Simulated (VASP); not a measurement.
A run of VASP 6.6.1 is set up as follows.

File INCAR:

```
SYSTEM = Pt12Cl
PREC     = Accurate       ! precision mode
ENCUT    = 520            ! plane-wave cutoff, eV
EDIFF    = 1E-6           ! SCF threshold, eV
ISMEAR   = 0              ! smearing method
SIGMA    = 0.1            ! smearing width, eV
LREAL    = .False.        ! projectors in reciprocal space
LASPH    = .True.         ! aspherical terms in the spheres
NELM     = 80             ! most SCF steps
ALGO     = Normal         ! electronic algorithm
ISIF     = 2              ! what is computed and relaxed
LWAVE    = .False.        ! write WAVECAR
LCHARG   = .False.        ! write CHGCAR
LDIPOL   = .True.       
IDIPOL   = 3            
DIPOL    = 0.5 0.5 0.321
GGA      = PE             ! functional
NBANDS   = 76             ! bands
```

File KPOINTS:

```
Automatic mesh
0
Gamma
  5 5 1
  0 0 0
```

Contents of POSCAR:

```
Pt12Cl
1.0
    5.6143281324      0.0000000000      0.0000000000
    0.0000000000      5.6143281324      0.0000000000
    0.0000000000      0.0000000000     19.3513900830
Pt Cl
12 1
Direct
    0.2500000000      0.2500000000      0.2067034969
    0.2500000000      0.7500000000      0.2067034969
    0.7500000000      0.2500000000      0.2067034969
    0.7500000000      0.7500000000      0.2067034969
    0.0000000000      0.0000000000      0.3062505491
    0.0000000000      0.5000000000      0.3062505491
    0.5000000000      0.0000000000      0.3062505491
    0.5000000000      0.5000000000      0.3062505491
    0.2500000000      0.2500000000      0.4057274464
    0.2500000000      0.7500000000      0.4057274464
    0.7500000000      0.2500000000      0.4057274464
    0.7500000000      0.7500000000      0.4057274464
    0.3333333333      0.5000000000      0.5038126364
```

Potentials or basis: VASP PAW PBE potentials, release 64 (Pt, Cl).

Command:

```sh
$ cat potpaw_PBE.64/Pt/POTCAR potpaw_PBE.64/Cl/POTCAR > POTCAR
$ mpirun -np 1 vasp_std > vasp.out
```

Problem. Estimate the largest force.

Solution. 1.093 eV/Å.

Problem. Predict the band gap on the k mesh.

Solution. Zero (an odd number of electrons rules out a gap without spin polarisation).

Forces on the atoms (eV/Å):
```
Pt  -0.003  0.020  0.078
Pt  -0.003 -0.020  0.078
Pt   0.011 -0.041 -0.093
Pt   0.011  0.041 -0.093
Pt   0.333  0.000  0.221
Pt  -0.191  0.000 -0.391
Pt  -0.033  0.000 -0.320
Pt   0.217  0.000 -0.389
Pt  -0.233 -0.916  0.549
Pt  -0.233  0.916  0.549
Pt   0.200 -0.114 -0.084
Pt   0.200  0.114 -0.084
Cl  -0.276  0.000 -0.020
```

Caveat: spin-orbit coupling is left out, which moves the levels of the heavy elements.

Timing: the PBE single point behind this (13 atoms in its input) took 17 min of wall time on one MPI rank of Intel Xeon Platinum 8259CL (Skylake/Cascade Lake). The host was shared, so the time is rough.
